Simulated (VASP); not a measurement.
A run of VASP 6.6.1:

Contents of INCAR:

```
  ALGO = Normal
  DIPOL = 0.5 0.5 0.500
  EDIFF = 1E-6
  EDIFFG = -0.03
  ENCUT = 520
  GGA = PS
  IBRION = 2
  IDIPOL = 3
  ISIF = 2
  ISMEAR = 0
  ISPIN = 2
  KPAR = 2
  LASPH = T
  LCHARG = F
  LDIPOL = T
  LMAXMIX = 4
  LORBIT = 11
  LREAL = F
  LWAVE = F
  MAGMOM = 1.8 1.8 1.8 1.8
  NELM = 150
  NSW = 90
  PREC = Accurate
  SIGMA = 0.1
```

KPOINTS

```
k-points
0
Gamma
  12 12 1
```

POSCAR

```
Co
1.0
    2.4564222732      0.0000000000      0.0000000000
   -1.2282111366      2.1273240910      0.0000000000
    0.0000000000      0.0000000000     22.9541203316
Co
4
Selective dynamics
Direct
    0.6666666667      0.3333333333      0.3703038878  F F F
    0.3333333333      0.6666666667      0.4567679626  F F F
    0.6666666667      0.3333333333      0.5432320374  T T T
    0.3333333333      0.6666666667      0.6296961122  T T T
```

Potentials or basis: VASP PAW PBE potentials, release 64 (Co).

Launch:

```sh
$ cat potpaw_PBE.64/Co/POTCAR > POTCAR
$ mpirun -np 2 vasp_std > vasp.out
```

Hardware: 2 MPI ranks on Intel(R) Xeon(R) 6975P-C (Granite Rapids), with other jobs on the host.

Problem. How long does it take, and how much memory?

Solution. It took 3.6 min on 2 MPI ranks on Intel(R) Xeon(R) 6975P-C (Granite Rapids) (shared host), peak memory 0.31 GiB a rank. Counts: scf iterations 76, k points 19, ion steps 3.
